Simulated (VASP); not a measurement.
# BP (F-43m) in VASP: notebook, part 2 of 2

VASP 6.6.1. The steps go on from the part before.

**4. Single point, r2SCAN (12.37 Å³/atom)**

This run uses another cell than the first one, of 12.37 Å³/atom.

Input file POSCAR:

```
BP
1.0
    0.0000000000      2.3127539195      2.3127539195
    2.3127539195      0.0000000000      2.3127539195
    2.3127539195      2.3127539195      0.0000000000
B P
1 1
Direct
    0.0000000000      0.0000000000      0.0000000000
    0.2500000000      0.2500000000      0.2500000000
```

Input file INCAR.step1:

```
SYSTEM = BP
  PREC = Accurate
  ENCUT = 550
  ISMEAR = 0
  SIGMA = 0.02
  LREAL = .False.
  LASPH = .True.
  NELM = 120
  NBANDS = 11
  GGA = PE
  ALGO = Normal
  EDIFF = 1E-5
  LWAVE = .True.
  LCHARG = .False.
  GGA_COMPAT = .False.
```

Input file INCAR.step2:

```
SYSTEM = BP
  PREC = Accurate
  ENCUT = 550
  EDIFF = 1E-6
  ISMEAR = 0
  SIGMA = 0.02
  LREAL = .False.
  LASPH = .True.
  NELM = 120
  ALGO = Normal
  ISIF = 2
  LWAVE = .False.
  LCHARG = .False.
  METAGGA = R2SCAN
  LMIXTAU = .True.
  NBANDS = 11
  ISTART = 1
  GGA_COMPAT = .False.
```

Input file KPOINTS:

```
regular mesh
0
Gamma
  10 10 10
  0 0 0
```

Potentials or basis: VASP PAW PBE potentials, release 64 (B, P).

The run is started by

```
cat potpaw_PBE.64/B/POTCAR potpaw_PBE.64/P/POTCAR > POTCAR
cp INCAR.step1 INCAR
mpirun -np 1 vasp_std > vasp.out
cp INCAR.step2 INCAR
mpirun -np 1 vasp_std > vasp.out
```

OUTCAR:

```text
SYSTEM = BP
   PREC = Accurate
   ENCUT = 550
   EDIFF = 1E-6
   ISMEAR = 0
   LREAL = .False.
   LASPH = .True.
   NELM = 120
   ISIF = 2
   METAGGA = R2SCAN
   ISTART = 1

 ion  position               nearest neighbor table
   1  0.000  0.000  0.000-   2 2.00   2 2.00   2 2.00   2 2.00
   2  0.250  0.250  0.250-   1 2.00   1 2.00   1 2.00   1 2.00

  LATTYP: Found a face centered cubic cell.
 ALAT       =     4.6255078390

  Lattice vectors:

 A1 = (   0.0000000000,   2.3127539195,   2.3127539195)
 A2 = (   2.3127539195,   0.0000000000,   2.3127539195)
 A3 = (   2.3127539195,   2.3127539195,   0.0000000000)

Analysis of symmetry for initial positions (statically):
=====================================================================
 Subroutine PRICEL returns:
 Original cell was already a primitive cell.

 Routine SETGRP: Setting up the symmetry group for a
 face centered cubic supercell.

 Subroutine GETGRP returns: Found 24 space group operations
 (whereof 24 operations were pure point group operations)
 out of a pool of 48 trial point group operations.

The static configuration has the point symmetry T_d .

Analysis of symmetry for dynamics (positions and initial velocities):
=====================================================================
 Subroutine PRICEL returns:
 Original cell was already a primitive cell.

 Routine SETGRP: Setting up the symmetry group for a
 face centered cubic supercell.

 Subroutine GETGRP returns: Found 24 space group operations
 (whereof 24 operations were pure point group operations)
 out of a pool of 48 trial point group operations.

The dynamic configuration has the point symmetry T_d .

 Subroutine INISYM returns: Found 24 space group operations
 (whereof 24 operations are pure point group operations),
 and found     1 'primitive' translations

----------------------------------------------------------------------------------------

                                     Primitive cell

  volume of cell :      24.7411

  direct lattice vectors                    reciprocal lattice vectors
     0.000000000  2.312753919  2.312753919    -0.216192478  0.216192478  0.216192478
     2.312753919  0.000000000  2.312753919     0.216192478 -0.216192478  0.216192478
     2.312753919  2.312753919  0.000000000     0.216192478  0.216192478 -0.216192478

  length of vectors
     3.270727959  3.270727959  3.270727959     0.374456355  0.374456355  0.374456355

  position of ions in fractional coordinates (direct lattice)
     0.000000000  0.000000000  0.000000000
     0.250000000  0.250000000  0.250000000

  ion indices of the primitive-cell ions
   primitive index   ion index
                 1           1
                 2           2

----------------------------------------------------------------------------------------

 KPOINTS: regular mesh

Automatic generation of k-mesh.
 Grid dimensions read from file:
 generate k-points for:   10   10   10

 Generating k-lattice:

  Cartesian coordinates                     Fractional coordinates (reciprocal lattice)
    -0.021619248  0.021619248  0.021619248     0.100000000  0.000000000  0.000000000
     0.021619248 -0.021619248  0.021619248     0.000000000  0.100000000  0.000000000
     0.021619248  0.021619248 -0.021619248     0.000000000  0.000000000  0.100000000

  Length of vectors
     0.037445636  0.037445636  0.037445636

  Shift w.r.t. Gamma in fractional coordinates (k-lattice)
     0.000000000  0.000000000  0.000000000

 Subroutine IBZKPT returns following result:
 ===========================================

 Found     47 irreducible k-points:

 Following reciprocal coordinates:
            Coordinates               Weight
  0.000000  0.000000  0.000000      1.000000
  0.100000  0.000000  0.000000      8.000000
  0.200000  0.000000  0.000000      8.000000
  0.300000  0.000000  0.000000      8.000000
  0.400000  0.000000  0.000000      8.000000
  0.500000  0.000000  0.000000      4.000000
[... 16 lines left out ...]
  0.300000  0.300000  0.000000      6.000000
  0.400000  0.300000  0.000000     24.000000
 [... further k-points ...]
   k-points           NKPTS =     47   k-points in BZ     NKDIM =     47   number of bands    NBANDS=     11
   number of dos      NEDOS =    301   number of ions     NIONS =      2
   total plane-waves  NPLWV =  21952
   dimension x,y,z NGX =    28 NGY =   28 NGZ =   28
   dimension x,y,z NGXF=    56 NGYF=   56 NGZF=   56
   ions per type =               1   1
   NGX,Y,Z   is equivalent  to a cutoff of  14.23, 14.23, 14.23 a.u.
   NGXF,Y,Z  is equivalent  to a cutoff of  28.46, 28.46, 28.46 a.u.
 SYSTEM =  BP
   PREC   = accura    normal or accurate (medium, high low for compatibility)
   ISTART =      1    job   : 0-new  1-cont  2-samecut
   ICHARG =      0    charge: 1-file 2-atom 10-const
   ISPIN  =      1    spin polarized calculation?
   LNONCOLLINEAR =      F non collinear calculations
   LSORBIT =      F    spin-orbit coupling
   LASPH  =      T    aspherical Exc in radial PAW
   ENCUT  =  550.0 eV  40.42 Ry    6.36 a.u.   6.25  6.25  6.25*2*pi/ulx,y,z
   NELM   =    120;   NELMIN=  2; NELMDL=  0     # of ELM steps
   EDIFF  = 0.1E-05   stopping-criterion for ELM
   LREAL  =      F    real-space projection
   EDIFFG = 0.1E-04   stopping-criterion for IOM
   NSW    =      0    number of steps for IOM
   IBRION =     -1    ionic relax: 0-MD 1-quasi-New 2-CG
   NFREE  =      0    steps in history (QN), initial steepest desc. (CG)
   ISIF   =      2    stress and relaxation
   ISYM   =      2    0-nonsym 1-usesym 2-fastsym
   POTIM  = 0.5000    time-step for ionic-motion
   TEBEG  =    0.0;   TEEND  =   0.0 temperature during run
   PSTRESS=    0.0 pullay stress
   NELECT =       8.0000    total number of electrons
   NUPDOWN=      -1.0000    fix difference up-down
   EMIN   =  10.00;   EMAX   =-10.00  energy-range for DOS
   EFERMI =   0.00;   METHOD = LEGACY
   ISMEAR =     0;   SIGMA  =   0.02  broadening in eV -4-tet -1-fermi 0-gaus
   EFERMI_NEDOS =   21; number of points for ismear=-14 and -15
   IALGO  =     38    algorithm
   IMIX   =      4    mixing-type and parameters
     AMIX     =   0.40;   BMIX     =  1.00
     AMIX_MAG =   1.60;   BMIX_MAG =  1.00
  volume/ion in A,a.u.               =      12.37        83.48
  Fermi-wavevector in a.u.,A,eV,Ry     =   1.123653  2.123396 17.178651  1.262595
  Thomas-Fermi vector in A             =   2.260320
   LORBIT       =      0    0 simple, 1 ext, 2 COOP (PROOUT), +10 PAW based schemes
   METAGGA = R2SCAN    functional components
   LHFCALC =     F    Hartree Fock is set to
   AEXX    =    0.0000 exact exchange contribution
   IVDW    =     0    specifies the selected vdW correction
   LEPSILON=     F    determine dielectric tensor
   LRPA    =     F    only Hartree local field effects (RPA)
 non-spin polarized calculation
 Gauss-broadening in eV      SIGMA  =   0.02
  energy-cutoff  :      550.00
  volume of cell :       24.74
 maximum number of plane-waves:       740
 NGX is ok and might be reduce to    28

 number of electron       8.0000000 magnetization

 Free energy of the ion-electron system (eV)
  ---------------------------------------------------
  ext. energy  EPLUGINS =         0.00000000
  ---------------------------------------------------
  free energy    TOTEN  =       -17.26858993 eV

  energy without entropy =      -17.26858993  energy(sigma->0) =      -17.26858993

 E-fermi :   6.8753     XC(G=0): -11.2432

 val. band max:        6.7182765331   @ k =   0.0000   0.0000   0.0000
 cond. band min:       8.2396870943   @ k =   0.4000   0.4000   0.0000
 fundamental gap:      1.5214105612
 Fermi energy:         6.8753229320

 k-point     1 :       0.0000    0.0000    0.0000
  band No.  band energies     occupation
      1      -9.0198      2.00000
      2       6.7183      2.00000
      3       6.7183      2.00000
      4       6.7183      2.00000
      5      10.2799      0.00000
      6      10.2799      0.00000
      7      10.2799      0.00000
      8      13.8256      0.00000
      9      18.7029      0.00000
     10      19.2107      0.00000
     11      19.2107      0.00000
[... 309 lines left out ...]
 k-point    24 :       0.4000    0.3000    0.0000
  band No.  band energies     occupation
      1      -6.0783      2.00000
      2       0.3249      2.00000
      3       2.6819      2.00000
      4       3.1928      2.00000
      5       8.8002      0.00000
      6      10.6756      0.00000
      7      16.4433      0.00000
      8      16.4992      0.00000
      9      21.0546      0.00000
     10      22.4220      0.00000
     11      24.0277      0.00000

 [... further k-points ...]
[... 5 lines left out ...]
  --------------------------------------------------------------------------------------
  -------------------------------------------------------------------------------------
  Total       -1.4362201     -1.4362201     -1.4362201     -0.0000000      0.0000000     -0.0000000
  in kB      -93.0065006    -93.0065006    -93.0065006     -0.0000000      0.0000000     -0.0000000
  external PRESSURE =     -93.0065006 kB  Pullay stress =       0.0000000 kB

 VOLUME and BASIS-vectors are now :
 -----------------------------------------------------------------------------
  energy-cutoff  :      550.00
  volume of cell :       24.74
      direct lattice vectors                 reciprocal lattice vectors
     0.000000000  2.312753919  2.312753919    -0.216192478  0.216192478  0.216192478
     2.312753919  0.000000000  2.312753919     0.216192478 -0.216192478  0.216192478
     2.312753919  2.312753919  0.000000000     0.216192478  0.216192478 -0.216192478

 POSITION                                       TOTAL-FORCE (eV/Angst)
 -----------------------------------------------------------------------------------
      0.00000      0.00000      0.00000        -0.000000     -0.000000     -0.000000
      1.15638      1.15638      1.15638         0.000000      0.000000      0.000000
 -----------------------------------------------------------------------------------
    total drift:                               -0.000000     -0.000000     -0.000000

  FREE ENERGIE OF THE ION-ELECTRON SYSTEM (eV)
  ---------------------------------------------------
  free  energy   TOTEN  =       -17.2685899290 eV

  energy  without entropy=      -17.2685899290  energy(sigma->0) =      -17.26858993
```

Run time: 1.8 min. Hardware: 1 thread of Intel Xeon 8259CL, shared host; peak memory 0.16 GiB.

Results:

* Free energy: -17.2686 eV
* Pressure: -9.3 GPa
* Band gap on the k mesh: 1.52 eV (least direct gap 3.56 eV)

Caveat: the cell stands under tension; the PAW data sets were made with another functional, which shifts forces and pressure a little. A k mesh can miss the band edges.

**5. Summary**

```csv
cell,gap on the mesh (eV),pressure (GPa)
"a = 3.208 Å, angles 60.0°, 2 atoms",1.45,-0.5
"a = 3.240 Å, angles 60.0°, 2 atoms",1.48,-5.2
"a = 3.271 Å, angles 60.0°, 2 atoms",1.52,-9.3
```

Alike in all rows: task single point; level r2SCAN; potentials or basis VASP PAW PBE potentials, release 64 (B, P); no spin polarisation; k mesh 10 × 10 × 10; cutoff (eV) 550; smearing gaussian 0.02 eV.

Caveats: the PAW data sets were made with another functional, which shifts forces and pressure a little; the cell stands under tension (at least some runs).

Total energies depend on the potentials used, so only differences within one code and one set of settings carry meaning.
